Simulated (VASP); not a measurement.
Runs of VASP 6.6.1 on Te2Mo. The structure is that of space group P-6m2 (No. 187), or close to it. The cells are those of the table. 

```tsv
level	cell	smearing	gap on the mesh (eV)	largest force (eV/Å)
PBE	a = 3.455, b = 3.455, c = 31.534 Å, angles 90.0, 90.0, 120.0°, 3 atoms	fermi-dirac 0.02 eV	1.24	0.26
PBE	a = 3.561, b = 3.561, c = 31.534 Å, angles 90.0, 90.0, 120.0°, 3 atoms	fermi-dirac 0.02 eV	1.05	0.24
r2SCAN	a = 3.472, b = 3.472, c = 31.534 Å, angles 90.0, 90.0, 120.0°, 3 atoms	gaussian 0.01 eV	1.35	0.03
r2SCAN	a = 3.455, b = 3.455, c = 31.534 Å, angles 90.0, 90.0, 120.0°, 3 atoms	gaussian 0.01 eV	1.34	0.03
r2SCAN	a = 3.419, b = 3.419, c = 31.534 Å, angles 90.0, 90.0, 120.0°, 3 atoms	gaussian 0.01 eV	(a)	0.03
PBE	a = 3.472, b = 3.472, c = 31.534 Å, angles 90.0, 90.0, 120.0°, 3 atoms	fermi-dirac 0.02 eV	1.26	(b)
PBE	a = 3.419, b = 3.419, c = 31.534 Å, angles 90.0, 90.0, 120.0°, 3 atoms	fermi-dirac 0.02 eV	1.19	0.26
```

Alike in all rows: task single point; potentials or basis VASP PAW PBE potentials, release 64 (Mo_sv, Te); no spin polarisation; k mesh 12 × 12 × 1; cutoff (eV) 520.

**Question.** Estimate the missing entries.

**Answer.** (a) 1.30; (b) 0.25.

Caveats: spin-orbit coupling is left out, which moves the levels of the heavy elements; the PAW data sets were made with another functional, which shifts forces and pressure a little (some runs).

A k mesh can miss the band edges, and the runs leave out spin-orbit coupling on Mo, Te.

Wall-clock times with 3 atoms in the input: PBE single point (4 runs), 90 s to 1.7 min each; r2SCAN single point (3 runs), 7.4 to 8 min each. They ran on one MPI rank of Intel Xeon 6975P-C (Granite Rapids). Launch command: `mpirun -np 1 vasp_std > vasp.out`. Each time covers all that its run computed. The hosts were shared, so the times are rough.
